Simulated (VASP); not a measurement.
# W (I4/mmm) in VASP: a series of runs

Runs on W. Level: LDA. Tasks: single point.

Program: VASP 6.6.1. These are calculated values, not measurements. Logs are shortened: lines on timing, memory, paths and dates and some standing lists are left out, and cuts for length are marked.

## Step 1: The cell of the first run

The structure is tetragonal, space group I4/mmm (No. 139). Conventional cell: a = 3.035 Å, b = 3.035 Å, c = 3.677 Å, α = 90.00°, β = 90.00°, γ = 90.00°. W (site symmetry 4/mmm) has 14 W at 2.83 to 3.68 Å within 3.7 Å.

## Step 2: Single point, LDA (16.93 Å³/atom)

INCAR

```
ALGO = Fast
EDIFF = 1E-6
ENCUT = 520
ISIF = 2
ISMEAR = 0
LASPH = T
LCHARG = F
LREAL = F
LWAVE = F
NBANDS = 13
NELM = 80
PREC = Accurate
SIGMA = 0.15
```

KPOINTS

```
k-points
0
Gamma
  22 22 22
```

POSCAR

```
W
1.0
    0.0000000000      2.1457677172      1.8387083569
    2.1457677172      0.0000000000      1.8387083569
    2.1457677172      2.1457677172      0.0000000000
W
1
Direct
    0.0000000000      0.0000000000      0.0000000000
```

Potentials or basis: VASP PAW LDA potentials, release 64 (W_sv).

Started as:

```sh
$ cat potpaw_LDA.64/W_sv/POTCAR > POTCAR
$ mpirun -np 1 vasp_std > vasp.out
```

OUTCAR:

```text
EDIFF = 1E-6
   ENCUT = 520
   ISIF = 2
   ISMEAR = 0
   LASPH = T
   LREAL = F
   NELM = 80
   PREC = Accurate

 ion  position               nearest neighbor table
   1  0.000  0.000  0.000-

  LATTYP: Found a body centered tetragonal cell.
 ALAT       =     3.0345738074
 C/A-ratio  =     1.2118396016

  Lattice vectors:

 A1 = (   0.0000000000,  -2.1457677172,  -1.8387083569)
 A2 = (   0.0000000000,   2.1457677172,  -1.8387083569)
 A3 = (   2.1457677172,   0.0000000000,   1.8387083569)

Analysis of symmetry for initial positions (statically):
=====================================================================
 Subroutine PRICEL returns:
 Original cell was already a primitive cell.

 Routine SETGRP: Setting up the symmetry group for a
 body centered tetragonal supercell.

 Subroutine GETGRP returns: Found 16 space group operations
 (whereof 16 operations were pure point group operations)
 out of a pool of 16 trial point group operations.

The static configuration has the point symmetry D_4h.

Analysis of symmetry for dynamics (positions and initial velocities):
=====================================================================
 Subroutine PRICEL returns:
 Original cell was already a primitive cell.

 Routine SETGRP: Setting up the symmetry group for a
 body centered tetragonal supercell.

 Subroutine GETGRP returns: Found 16 space group operations
 (whereof 16 operations were pure point group operations)
 out of a pool of 16 trial point group operations.

The dynamic configuration has the point symmetry D_4h.

 Subroutine INISYM returns: Found 16 space group operations
 (whereof 16 operations are pure point group operations),
 and found     1 'primitive' translations

----------------------------------------------------------------------------------------

                                     Primitive cell

  volume of cell :      16.9320

  direct lattice vectors                    reciprocal lattice vectors
     0.000000000  2.145767717  1.838708357    -0.233016834  0.233016834  0.271930020
     2.145767717  0.000000000  1.838708357     0.233016834 -0.233016834  0.271930020
     2.145767717  2.145767717  0.000000000     0.233016834  0.233016834 -0.271930020

  length of vectors
     2.825803871  2.825803871  3.034573807     0.427246563  0.427246563  0.427246563

  position of ions in fractional coordinates (direct lattice)
     0.000000000  0.000000000  0.000000000

  ion indices of the primitive-cell ions
[... 82 lines left out ...]
   POTIM  = 0.5000    time-step for ionic-motion
   TEBEG  =    0.0;   TEEND  =   0.0 temperature during run
   PSTRESS=    0.0 pullay stress
   NELECT =      14.0000    total number of electrons
   NUPDOWN=      -1.0000    fix difference up-down
   EMIN   =  10.00;   EMAX   =-10.00  energy-range for DOS
   EFERMI =   0.00;   METHOD = LEGACY
   ISMEAR =     0;   SIGMA  =   0.15  broadening in eV -4-tet -1-fermi 0-gaus
   EFERMI_NEDOS =   21; number of points for ismear=-14 and -15
   IALGO  =     68    algorithm
   IMIX   =      4    mixing-type and parameters
     AMIX     =   0.40;   BMIX     =  1.00
     AMIX_MAG =   1.60;   BMIX_MAG =  1.00
  volume/ion in A,a.u.               =      16.93       114.26
  Fermi-wavevector in a.u.,A,eV,Ry     =   1.536555  2.903668 32.123369  2.361001
  Thomas-Fermi vector in A             =   2.643187
   LORBIT       =      0    0 simple, 1 ext, 2 COOP (PROOUT), +10 PAW based schemes
   GGA     = CA    functional components
   LHFCALC =     F    Hartree Fock is set to
   AEXX    =    0.0000 exact exchange contribution
   IVDW    =     0    specifies the selected vdW correction
   LEPSILON=     F    determine dielectric tensor
   LRPA    =     F    only Hartree local field effects (RPA)
 non-spin polarized calculation
 RMM-DIIS sequential band-by-band and
 Gauss-broadening in eV      SIGMA  =   0.15
  energy-cutoff  :      520.00
  volume of cell :       16.93
 maximum number of plane-waves:       471
 NGX is ok and might be reduce to    24

 number of electron      14.0000002 magnetization

 Free energy of the ion-electron system (eV)
  ---------------------------------------------------
  ext. energy  EPLUGINS =         0.00000000
  ---------------------------------------------------
  free energy    TOTEN  =       -13.73305175 eV

  energy without entropy =      -13.72493585  energy(sigma->0) =      -13.72899380

 E-fermi :  10.2759     XC(G=0): -13.4585

 val. band max:       10.2662296527   @ k =  -0.0455   0.1364   0.0909
 cond. band min:      10.2779765099   @ k =   0.4091   0.1364   0.0455
 fundamental gap:      0.0117468572
 Fermi energy:        10.2759377751

 k-point     1 :       0.0000    0.0000    0.0000
  band No.  band energies     occupation
      1     -63.4223      2.00000
      2     -27.3305      2.00000
      3     -27.3305      2.00000
      4     -27.3176      2.00000
      5       1.1909      2.00000
      6       8.9439      2.00000
      7       8.9439      2.00000
      8      10.7273      0.00002
      9      10.8860      0.00000
     10      13.1422      0.00000
     11      23.1502      0.00000
     12      26.2582      0.00000
     13      26.2582      0.00000
[... 354 lines left out ...]
  band No.  band energies     occupation
      1     -63.3244      2.00000
      2     -28.3648      2.00000
      3     -27.5822      2.00000
      4     -27.3784      2.00000
      5       4.5971      2.00000
      6       8.1995      2.00000
      7       9.8672      1.99988
      8      10.8301      0.00000
      9      14.0857      0.00000
     10      15.1365      0.00000
     11      20.0618      0.00000
     12      22.5062      0.00000
     13      27.7634      0.00000

 [... further k-points ...]

------------------------ aborting loop because EDIFF is reached ----------------------------------------

  FORCE on cell =-STRESS in cart. coord.  units (eV):
  Direction    XX          YY          ZZ          XY          YZ          ZX
  --------------------------------------------------------------------------------------
  -------------------------------------------------------------------------------------
  Total       -1.2664973     -1.2664973     -4.1170460      0.0000000      0.0000000     -0.0000000
  in kB     -119.8413257   -119.8413257   -389.5722768      0.0000000      0.0000000     -0.0000000
  external PRESSURE =    -209.7516427 kB  Pullay stress =       0.0000000 kB

 VOLUME and BASIS-vectors are now :
 -----------------------------------------------------------------------------
  energy-cutoff  :      520.00
  volume of cell :       16.93
      direct lattice vectors                 reciprocal lattice vectors
     0.000000000  2.145767717  1.838708357    -0.233016834  0.233016834  0.271930020
     2.145767717  0.000000000  1.838708357     0.233016834 -0.233016834  0.271930020
     2.145767717  2.145767717  0.000000000     0.233016834  0.233016834 -0.271930020

 POSITION                                       TOTAL-FORCE (eV/Angst)
 -----------------------------------------------------------------------------------
      0.00000      0.00000      0.00000         0.000000      0.000000      0.000000
 -----------------------------------------------------------------------------------
    total drift:                               -0.000000      0.000000      0.000000

  FREE ENERGIE OF THE ION-ELECTRON SYSTEM (eV)
  ---------------------------------------------------
  free  energy   TOTEN  =       -13.7330517483 eV

  energy  without entropy=      -13.7249358493  energy(sigma->0) =      -13.72899380
```

OSZICAR:

```text
N       E                     dE             d eps       ncg     rms          rms(c)
DAV:   1     0.840449921120E+02    0.84045E+02   -0.74632E+03 21822   0.121E+03
DAV:   2    -0.127993887008E+02   -0.96844E+02   -0.93147E+02 24399   0.315E+02
DAV:   3    -0.144637876431E+02   -0.16644E+01   -0.16575E+01 24014   0.399E+01
DAV:   4    -0.144711233293E+02   -0.73357E-02   -0.73349E-02 24079   0.293E+00
DAV:   5    -0.144711908036E+02   -0.67474E-04   -0.67473E-04 24339   0.265E-01    0.184E+01
RMM:   6    -0.138776689891E+02    0.59352E+00   -0.48076E-01 23595   0.613E+00    0.711E+00
RMM:   7    -0.137376742135E+02    0.13999E+00   -0.29713E-01 23775   0.475E+00    0.888E-01
RMM:   8    -0.137333154382E+02    0.43588E-02   -0.11669E-02 26872   0.116E+00    0.212E-01
RMM:   9    -0.137330541189E+02    0.26132E-03   -0.16826E-03 26406   0.473E-01    0.250E-02
RMM:  10    -0.137330535492E+02    0.56973E-06   -0.23426E-04 28015   0.189E-01    0.103E-02
RMM:  11    -0.137330506672E+02    0.28819E-05   -0.41443E-05 27557   0.771E-02    0.353E-03
RMM:  12    -0.137330516415E+02   -0.97431E-06   -0.10074E-05 24564   0.377E-02    0.134E-03
RMM:  13    -0.137330517483E+02   -0.10675E-06   -0.13466E-06 18858   0.141E-02
   1 F= -.13733052E+02 E0= -.13728994E+02  d E =-.811590E-02
```

stdout:

```text
POSCAR found type information on POSCAR W
 POSCAR found :  1 types and       1 ions
 scaLAPACK will be used
 LDA part: xc-table for (Slater(with rela. corr.)+CA(PZ))
 , standard interpolation
 POSCAR, INCAR and KPOINTS ok, starting setup
 FFT: planning ... GRIDC
 FFT: planning ... GRID_SOFT
 FFT: planning ... GRID
 WAVECAR not read
 entering main loop
WARNING in EDDRMM: call to ZHEGV failed, returncode =   6  3     11
```

Run time: 91 s. Hardware: 1 thread of Intel Xeon Platinum 8488C (Sapphire Rapids), shared host; peak memory 0.27 GiB.

Results:

```
Free energy            : -13.7331 eV
Pressure               : -21.0 GPa
Band gap on the k mesh : zero (bands 7 and 8 overlap by 5.21 eV)
```

Levels at points of the mesh, in eV from the Fermi level:
```tsv
k point	band 4	band 5	band 6	band 7	band 8	band 9	band 10	band 11
(0.00, 0.00, 0.00)	-37.59	-9.09	-1.33	-1.33	0.45	0.61	2.87	12.87
(0.50, 0.00, 0.00)	-37.63	-5.76	-2.17	0.14	0.42	3.60	5.11	9.66
(0.50, 0.50, 0.00)	-38.17	-5.48	-4.95	4.39	4.81	5.08	5.08	9.69
(0.50, 0.00, 0.50)	-37.77	-5.68	-4.34	1.74	3.80	4.02	5.78	11.09
```

Caveat: the stress differs along the axes, from -39 to -12 GPa; spin-orbit coupling is left out, which moves the levels of the heavy elements.

## Step 3: Single point, LDA (16.93 Å³/atom)

INCAR

```
PREC     = Accurate       # precision mode
ENCUT    = 520            # plane-wave cutoff, eV
EDIFF    = 1E-6           # SCF threshold, eV
ISMEAR   = 0              # smearing method
SIGMA    = 0.15           # smearing width, eV
LREAL    = F              # projectors in reciprocal space
LASPH    = T              # aspherical terms in the spheres
NELM     = 80             # most SCF steps
ALGO     = Fast           # electronic algorithm
ISIF     = 2              # what is computed and relaxed
LWAVE    = F              # write WAVECAR
LCHARG   = T              # write CHGCAR
GGA      = CA             # functional
LELF     = T              # ELF
LVHAR    = T            
NBANDS   = 13             # bands
```

KPOINTS

```
regular mesh
0
Gamma
  22 22 22
```

POSCAR

```
W
1.0
    0.0000000000      2.3784636403      1.4965293225
    2.3784636403      0.0000000000      1.4965293225
    2.3784636403      2.3784636403      0.0000000000
W
1
Direct
    0.0000000000      0.0000000000      0.0000000000
```

Potentials or basis: VASP PAW LDA potentials, release 64 (W_sv).

Started as:

```sh
$ cat potpaw_LDA.64/W_sv/POTCAR > POTCAR
$ mpirun -np 1 vasp_std > vasp.out
```

Wall time 2.2 min (1 thread of Intel Xeon Platinum 8488C (Sapphire Rapids), shared host); peak memory 0.28 GiB.

It converged, with:

| Property | Result |
| --- | --- |
| Free energy | -13.8580 eV |
| Pressure | -22.7 GPa |
| Band gap on the k mesh | zero (bands 7 and 8 overlap by 5.82 eV) |

Stress tensor (GPa, compression positive):
```
-32.80   0.00   0.00
  0.00 -32.80   0.00
  0.00   0.00  -2.38
```

Levels at points of the mesh, in eV from the Fermi level:
| k point | band 4 | band 5 | band 6 | band 7 | band 8 | band 9 | band 10 | band 11 |
| --- | --- | --- | --- | --- | --- | --- | --- | --- |
| (0.00, 0.00, 0.00) | -37.63 | -9.16 | -2.01 | -0.48 | -0.48 | 0.93 | 2.89 | 13.84 |
| (0.50, 0.00, 0.00) | -37.75 | -5.78 | -3.67 | 1.01 | 1.84 | 3.91 | 5.51 | 10.37 |
| (0.50, 0.50, 0.00) | -38.21 | -5.45 | -5.19 | 4.61 | 4.61 | 5.04 | 6.85 | 6.85 |
| (0.50, 0.00, 0.50) | -37.68 | -5.88 | -2.13 | 0.11 | 0.65 | 2.18 | 5.38 | 9.52 |

Caveat: the stress differs along the axes, from -33 to -2 GPa; spin-orbit coupling is left out, which moves the levels of the heavy elements.

(Continued in part 2 of 2.)
